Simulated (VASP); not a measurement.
Input of a VASP 6.6.1 run:

INCAR

```
SYSTEM = ZrO2
  PREC = Accurate
  ENCUT = 600
  EDIFF = 1E-6
  ISMEAR = 0
  SIGMA = 0.05
  LREAL = .False.
  LASPH = .True.
  NELM = 200
  ALGO = Normal
  ISIF = 2
  LWAVE = .False.
  LCHARG = .False.
  MAGMOM = 0 0 0 0 0 0 0 0 0 0 0 0 0 0 0 0 0 0
  LORBIT = 11
  LSORBIT = .True.
  GGA_COMPAT = .False.
  LORBMOM = .True.
  LMAXMIX = 4
  GGA = PE
  NBANDS = 64
```

File KPOINTS:

```
Automatic mesh
0
Gamma
  6 6 4
  0 0 0
```

Contents of POSCAR:

```
ZrO2
1.0
    3.6208211003      0.0000000000      0.0000000000
    0.0000000000      3.6208211003      0.0000000000
    0.0000000000      0.0000000000      5.2831522578
Zr O
2 4
Direct
    0.0000000000      0.0000000000      0.0000000000
    0.5000000000      0.5000000000      0.5000000000
    0.0055236090      0.5000000000      0.1928116375
    0.0000000000      0.5000000000      0.6928116375
    0.5000000000      0.0000000000      0.3071883625
    0.5000000000      0.0000000000      0.8071883625
```

Potentials or basis: VASP PAW PBE potentials, release 64 (Zr_sv, O).

Command:

```bash
$ cat potpaw_PBE.64/Zr_sv/POTCAR potpaw_PBE.64/O/POTCAR > POTCAR
$ mpirun -np 1 vasp_ncl > vasp.out
```

What does it give for the largest force?

0.103 eV/Å.

What does it give for the pressure?

0.1 GPa.

Estimate the net moment.

0.00 μB per cell.

Forces in eV/Å, atoms in the order of the input:
```
Zr   0.026  0.000  0.001
Zr  -0.039  0.000  0.001
O   -0.101  0.000  0.015
O    0.013  0.000  0.018
O    0.094  0.000 -0.018
O    0.008  0.000 -0.018
```

Caveat: the cell differs from its parent crystal (atom 3 (O) moved 0.02 Å along x).

Cost: a run of the PBE single point with spin-orbit coupling behind this (6 atoms in its input) needed 13 min of wall time on one MPI rank of Intel Xeon 6975P-C (Granite Rapids). The host was shared with other jobs, which can slow a run.
